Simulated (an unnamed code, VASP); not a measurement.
# Pd: VASP beside the unnamed code

```
CELL_PARAMETERS angstrom
0.00000 1.95939 1.95939
1.95939 0.00000 1.95939
1.95939 1.95939 0.00000
ATOMIC_POSITIONS crystal
Pd 0.00000 0.00000 0.00000
```

Alike in both runs: task single point; functional BHLYP; k mesh 6 × 6 × 6; occupations fermi-dirac, width 0.05 eV; no spin polarisation.

|  | VASP | unnamed code |
| --- | --- | --- |
| version | VASP 6.6.1 | unnamed code |
| potentials or method | VASP PAW PBE potentials, release 64 (Pd) | unnamed-code PAW |
| plane-wave cutoff (eV) | 520 | 420 |
| valence electrons in the cell | 10 | 18 |

|  | VASP | unnamed code | unnamed code less VASP |
| --- | --- | --- | --- |
| gap on the k mesh at the Fermi level (eV) | none | none | - |
| pressure (GPa) | 3.7 | 3.0 | -0.72 |

VASP's potentials were made for PBE, not for BHLYP. A gap of «none» marks a metal or a gap that the smearing closes. With one functional, cell and mesh, what is left measures potentials, basis and numerics. VASP's potentials hold 10 valence electrons a cell and the unnamed code's 18, so a difference there can come from the potentials and not from the codes.

The k mesh is coarse, so the values compare programs but aren't converged.

Time and hardware:

|  | VASP | unnamed code |
| --- | --- | --- |
| wall time | not given | 10 s |
| run on | 1 core | 2 threads |
| processor | Intel Xeon Platinum 8259CL (Skylake/Cascade Lake) | Intel Xeon Platinum 8259CL (Skylake/Cascade Lake) |
| launch command | `mpirun -np 1 vasp_std > vasp.out` | `dft run input.yaml --threads 2 --pin off --max-ram 5632MiB --backend cpu --events-out ev --progress --plain --runs-dir out` |

Each time is that of a single run on a host shared with other jobs, which can slow it. A time includes anything else that the run computed. The unnamed code was a development build. These times show the scale of the cost.
